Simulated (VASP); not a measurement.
TiO2:

```
Ti O
1.0
     2.96826    0.00000    0.00000
     0.00021    4.70761    0.00000
     1.48357    0.24235    7.08346
Ti O
3 6
Direct
  0.00337 0.00039 0.00070
  0.34464 0.48026 0.31696
  0.66171 0.52047 0.68450
  0.44004 0.18544 0.12854
  0.77793 0.29773 0.45188
  0.10124 0.30895 0.80624
  0.90650 0.69184 0.19517
  0.22941 0.70301 0.54951
  0.56803 0.81530 0.87283
```

Base run:

| Item | Value |
| --- | --- |
| Program | VASP 6.6.1 |
| Functional | r2SCAN |
| Potentials or basis | VASP PAW PBE potentials, release 64 (Ti_sv, O) |
| Cutoff | 520 eV |
| k mesh | 9 × 6 × 4 |
| Occupations | fermi-dirac, width 0.05 eV |
| Spin | no spin polarisation |

Its results: band gap on the k mesh 2.63 eV (least direct gap 2.69 eV); pressure 0.1 GPa; largest force 0.045 eV/Å.

The run is repeated on the same cell with these changes: functional from r2SCAN to LDA; potentials or basis from VASP PAW PBE potentials, release 64 (Ti_sv, O) to VASP PAW LDA potentials, release 64 (Ti_sv, O); cutoff from 520 eV to 600 eV. What comes out?

Band gap on the k mesh 2.16 eV (least direct gap 2.22 eV); pressure -7.8 GPa; largest force 0.417 eV/Å.

Caveats: the PAW data sets were made with another functional, which shifts forces and pressure a little (at least some runs); the cell stands under tension (at least some runs).

A k mesh can miss the band edges.

Wall time of the runs with 9 atoms in the input: LDA single point, 11 min on one MPI rank of Intel Xeon Platinum 8259CL (Skylake/Cascade Lake); r2SCAN single point, 21 min on one MPI rank of AMD EPYC 9R45 (Zen 5). Launch command: `mpirun -np 1 vasp_std > vasp.out`. This isn't a like-for-like benchmark. The hosts were shared, so the times are rough.
